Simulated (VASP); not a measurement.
Set up this calculation in VASP 6.6.1, as the native input.

- Task: single point
- Functional: r2SCAN
- Potentials or basis: VASP PAW PBE potentials, release 64 (Sn_d, O)
- Cutoff: 660 eV
- k mesh: 6 × 6 × 8
- Occupations: gaussian, width 0.05 eV
- Spin: no spin polarisation
- Dipole correction: no
- Further INCAR settings: ALGO = Normal; EDIFF = 1e-06; NBANDS = 35

Crystal: SnO2.

```xyz
6
Lattice="4.7602 0.0000 0.0000 0.0000 4.7602 0.0000 0.0000 0.0000 3.2006" Properties=species:S:1:pos:R:3 pbc="T T T"
Sn    0.0002    0.0002    0.0000
Sn    2.3768    2.3768    1.6003
O     1.4571    1.4571    0.0000
O     0.9346    3.8468    1.6003
O     3.3050    3.3050    0.0000
O     3.8468    0.9346    1.6003
```

This cell differs from its parent crystal: atoms displaced along a vibrational mode.

These files were run (other wordings do the same):

POSCAR

```
SnO2
1.0
    4.7602164759      0.0000000000      0.0000000000
    0.0000000000      4.7602164759      0.0000000000
    0.0000000000      0.0000000000      3.2005650981
Sn O
2 4
Direct
    0.0000373383      0.0000373383      0.0000000000
    0.4993090879      0.4993090879      0.5000000000
    0.3060900281      0.3060900281      0.0000000000
    0.1963346779      0.8081216747      0.5000000000
    0.6943030313      0.6943030313      0.0000000000
    0.8081216747      0.1963346779      0.5000000000
```

INCAR.step1

```
SYSTEM = SnO2
PREC = Accurate
ENCUT = 660
ISMEAR = 0
SIGMA = 0.05
LREAL = .False.
LASPH = .True.
NELM = 120
NBANDS = 35
GGA = PE
ALGO = Normal
EDIFF = 1E-5
LWAVE = .True.
LCHARG = .False.
GGA_COMPAT = .False.
```

INCAR.step2

```
SYSTEM = SnO2
PREC = Accurate
ENCUT = 660
EDIFF = 1E-6
ISMEAR = 0
SIGMA = 0.05
LREAL = .False.
LASPH = .True.
NELM = 120
ALGO = Normal
ISIF = 2
LWAVE = .False.
LCHARG = .True.
METAGGA = R2SCAN
LMIXTAU = .True.
LELF = .True.
LVHAR = .True.
NBANDS = 35
ISTART = 1
GGA_COMPAT = .False.
```

KPOINTS

```
regular mesh
0
Gamma
  6 6 8
  0 0 0
```

Potentials or basis: VASP PAW PBE potentials, release 64 (Sn_d, O).

Launch:

```bash
$ cat potpaw_PBE.64/Sn_d/POTCAR potpaw_PBE.64/O/POTCAR > POTCAR
$ cp INCAR.step1 INCAR
$ mpirun -np 1 vasp_std > vasp.out
$ cp INCAR.step2 INCAR
$ mpirun -np 1 vasp_std > vasp.out
```

Results of the run:

```json
{
  "Pressure": "0.9 GPa",
  "Largest force": "0.122 eV/Å",
  "Band gap on the k mesh": "1.80 eV"
}
```

Caveat: the cell differs from its parent crystal (atoms displaced along a vibrational mode); the PAW data sets were made with another functional, which shifts forces and pressure a little; spin-orbit coupling is left out, which moves the levels of the heavy elements.

Wall time 10 min on 1 thread of Oxide Virtual Turin-like Processor, with other jobs on the host, peak memory 0.3 GiB.
